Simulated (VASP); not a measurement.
The system is BiC.

```
CELL_PARAMETERS angstrom
0.00000 2.78392 2.78392
2.78392 0.00000 2.78392
2.78392 2.78392 0.00000
ATOMIC_POSITIONS crystal
Bi 0.00000 0.00000 0.00000
C 0.50000 0.50000 0.50000
```

| Property | Result |
| --- | --- |
| Program | VASP 6.6.1 |
| Task | relaxation of cell and atoms |
| Functional | r2SCAN |
| Potentials or basis | VASP PAW PBE potentials, release 64 (Bi_d, C) |
| Cutoff | 660 eV |
| k mesh | 6 × 6 × 6 |
| Occupations | methfessel-paxton, width 0.15 eV |
| Spin | no spin polarisation |

At the start: pressure -16.1 GPa; volume 21.58 Å³/atom.

Question: Where does the relaxation end?

Answer: Over 6 steps the energy falls by 308.1 meV/atom and the volume is 16.68 Å³/atom (-22.7 %); space group Fm-3m (No. 225, to 0.1 Å) before and after.

Step by step:
| step | energy change (eV) | largest force (eV/Å) | pressure (GPa) | volume (Å³) |
| --- | --- | --- | --- | --- |
| 1 | 0.0000 | 0.0000 | -16.06 | 43.15 |
| 2 | -0.5481 | 0.0000 | 10.04 | 31.00 |
| 3 | -0.6162 | 0.0000 | -0.25 | 33.43 |
| 4 | -0.6161 | 0.0000 | 0.34 | 33.25 |
| 5 | -0.6162 | 0.0000 | -0.19 | 33.42 |
| 6 | -0.6162 | 0.0000 | 0.00 | 33.36 |

Final structure:
```xyz
2
Lattice="0.0000 2.5550 2.5550 2.5550 0.0000 2.5550 2.5550 2.5550 0.0000" Properties=species:S:1:pos:R:3 pbc="T T T"
Bi    2.5550    0.0000    2.5550
C     2.5550    2.5550    2.5550
```

Caveat: the volume moved by over 15 % at a fixed basis, so the end points are rough; the PAW data sets were made with another functional, which shifts forces and pressure a little; an odd number of electrons without spin polarisation forces a metal; a magnetic or distorted state may lie lower.

The r2SCAN cell relaxation behind this (2 atoms in its input) needed 10 min (wall time) on one MPI rank of Intel Xeon (Emerald Rapids). Launch command: `mpirun -np 1 vasp_std > vasp.out`. The host was shared, so the time is rough.
